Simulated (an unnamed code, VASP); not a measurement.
**One calculation of Mg3Te2, two programs**

```
Mg Te
1.0
     4.45390    0.00000    0.00000
    -2.22695    3.85719    0.00000
     0.00000    0.00000    6.92954
Mg Te
3 2
Direct
  0.00000 0.00000 0.00000
  0.33333 0.66667 0.64500
  0.66667 0.33333 0.35500
  0.33333 0.66667 0.24500
  0.66667 0.33333 0.75500
```

Alike in both runs: task relaxation of cell and atoms; functional PBE; k mesh 6 × 6 × 4; occupations gaussian, width 0.1 eV; no spin polarisation.

```csv
,VASP,unnamed code
version,VASP 6.6.1,unnamed code
potentials or method,"VASP PAW PBE potentials, release 64 (Mg, Te), cutoff 600 eV","scalar-relativistic, plane waves, PAW"
valence electrons in the cell,18,62
```

|  | VASP | unnamed code | unnamed code less VASP |
| --- | --- | --- | --- |
| gap on the k mesh at the Fermi level, each at its own relaxed structure (eV) | none | none | - |
| relaxed volume (Å³/atom) | 28.15 | 28.21 | +0.057 |
| relaxed length of the cell vector where the two differ most in proportion (Å) | 6.108 | 6.137 | +0.0291 |

A gap of «none» marks a metal or a gap that the smearing closes. VASP's potentials hold 18 valence electrons a cell and the unnamed code's 62, so a difference there can come from the potentials and not from the codes.

Spin-orbit coupling is off throughout. Noted on VASP's run: the volume moved by over 15 %.

Cost of the runs:

- unnamed code: 131 s of wall time on 1 thread of an Arm Neoverse V1, started by `dft run input.yaml --threads 1 --pin off --max-ram 2560MiB --backend cpu --events-out ev --progress --plain --runs-dir out`.

Each run was timed once on a shared host, so it is rough. The unnamed code's time covers its whole relaxation, of 16 steps. The unnamed code was a development build.
